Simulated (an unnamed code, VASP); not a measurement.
**Two plane-wave programs on C**

INCAR

```
SYSTEM = C
ALGO = Normal ; EDIFF = 1E-7
ENCUT = 520 ; GGA = PE
ISIF = 2 ; ISMEAR = 0
IVDW = 12 ; LASPH = .True.
LCHARG = .False. ; LREAL = .False.
LWAVE = .False. ; NBANDS = 11
NELM = 80 ; PREC = Accurate
SIGMA = 0.15
```

File KPOINTS:

```
k-points
0
Gamma
  21 21 12
  0 0 0
```

The input POSCAR:

```
C
1.0
    2.4646600538      0.0000000000      0.0000000000
   -1.2323300269      2.1344582183      0.0000000000
    0.0000000000      0.0000000000      3.5719697732
C
2
Direct
    0.3171039146      0.6666666667      0.0000000000
    0.6828960854      0.3333333333      0.0000000000
```

Input for the unnamed code:

```yaml
crystal:
  lattice:
    - [2.4646600538, 0.0, 0.0]
    - [-1.2323300269, 2.1344582183, 0.0]
    - [0.0, 0.0, 3.5719697732]
  atoms:
    - { symbol: C, position: [0.3171039146, 0.6666666667, 0.0] }
    - { symbol: C, position: [0.6828960854, 0.3333333333, 0.0] }
basis:
  ecutwfc: 520.0
kpoints:
  mp_grid: { grid: [21, 21, 12] }
hamiltonian:
  xc: pbe
  pseudopotentials: { kind: paw, paw: { folder: soft_1 } }
  dispersion: d3bj
scf:
  occupations: { method: gaussian, width: 0.15 }
output:
  forces: true
  stress: true
  eigenvalues: true
```

Change from the starting cell: mode 4 frozen in at +0.000 Å and mode 5 at -0.040 Å (largest displacements).

Alike in both runs: task single point; functional PBE; dispersion D3(BJ); k mesh 21 × 21 × 12; occupations gaussian, width 0.15 eV; no spin polarisation.

|  | VASP | unnamed code |
| --- | --- | --- |
| version | VASP 6.6.1 | unnamed code |
| potentials or method | VASP PAW PBE potentials, release 64 (C) | scalar-relativistic, plane waves, PAW |
| plane-wave cutoff (eV) | 520 | 520 |
| valence electrons in the cell | 8 | 8 |

|  | VASP | unnamed code | unnamed code less VASP |
| --- | --- | --- | --- |
| gap on the k mesh at the Fermi level (eV) | none | none | - |
| pressure (GPa) | 3.1 | 2.8 | -0.38 |
| traceless stress, the component that is largest in VASP (GPa) | 8.03 | 7.90 | -0.130 |
| rms of the force components (eV/Å) | 2.491 | 2.488 | -0.0038 |

Atom by atom the forces differ by 0.004 eV/Å (rms over components). A gap of «none» marks a metal or a gap that the smearing closes.

Run times:

- unnamed code: 36 s of wall time on 1 thread of an Arm Neoverse N1, started by `dft run input.yaml --threads 1 --pin off --max-ram 2048MiB --backend cpu --events-out ev --progress --plain --runs-dir out`.

Each time is that of a single run on a host shared with other jobs, which can slow it. A run may also have computed things that aren't shown. The unnamed code was a development build. These times show the scale of the cost.
